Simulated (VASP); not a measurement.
A run of VASP 6.6.1:

INCAR

```
  PREC = Accurate
  ENCUT = 600
  EDIFF = 1E-6
  ISMEAR = -1
  SIGMA = 0.01
  LREAL = False
  LASPH = True
  NELM = 120
  ALGO = Normal
  ISIF = 2
  LWAVE = False
  LCHARG = False
  GGA = PE
  NBANDS = 106
  GGA_COMPAT = False
```

File KPOINTS:

```
Automatic mesh
0
Gamma
  1 1 1
```

Contents of POSCAR:

```
HfO2
1.0
    0.0000000000      5.0697034800      5.1017273300
    5.2943205200      0.0000000000      5.1017273300
    5.2943205200      5.0697034800      0.0000000000
Hf O
8 16
Direct
    0.2413514736      0.0053262614      0.0261089282
    0.7413514736      0.5053262614      0.5261089282
    0.2744882981      0.4739919999      0.9938759455
    0.7744882981      0.9739919999      0.4938759455
    0.2240746244      0.0250137651      0.5094412957
    0.7240746244      0.5250137651      0.0094412957
    0.2550635237      0.4933381648      0.4759803444
    0.7550635237      0.9933381648      0.9759803444
    0.0370858469      0.3317632728      0.0389209894
    0.5370858469      0.8317632728      0.5389209894
    0.4103810033      0.4639710459      0.6638338142
    0.9103810033      0.9639710459      0.1638338142
    0.1083488937      0.3844794229      0.3492972690
    0.6083488937      0.8844794229      0.8492972690
    0.3437191228      0.6484494204      0.1172508758
    0.8437191228      0.1484494204      0.6172508758
    0.1333048039      0.8606097733      0.4066108841
    0.6333048039      0.3606097733      0.9066108841
    0.4003390790      0.0913128339      0.1411283716
    0.9003390790      0.5913128339      0.6411283716
    0.2151980409      0.1614626311      0.7101707474
    0.7151980409      0.6614626311      0.2101707474
    0.0826452899      0.7862814086      0.8413805346
    0.5826452899      0.2862814086      0.3413805346
```

Potentials or basis: VASP PAW PBE potentials, release 64 (Hf_pv, O).

The run is started by

```bash
$ cat potpaw_PBE.64/Hf_pv/POTCAR potpaw_PBE.64/O/POTCAR > POTCAR
$ mpirun -np 1 vasp_gam > vasp.out
```

Hardware: 1 thread of Intel Xeon 8481C, with other jobs on the host.

Q: How long does it take, and how much memory?

A: Wall time 81 s on 1 thread of Intel Xeon 8481C (shared host), peak memory 0.46 GiB. Counts: scf iterations 16, k points 1.
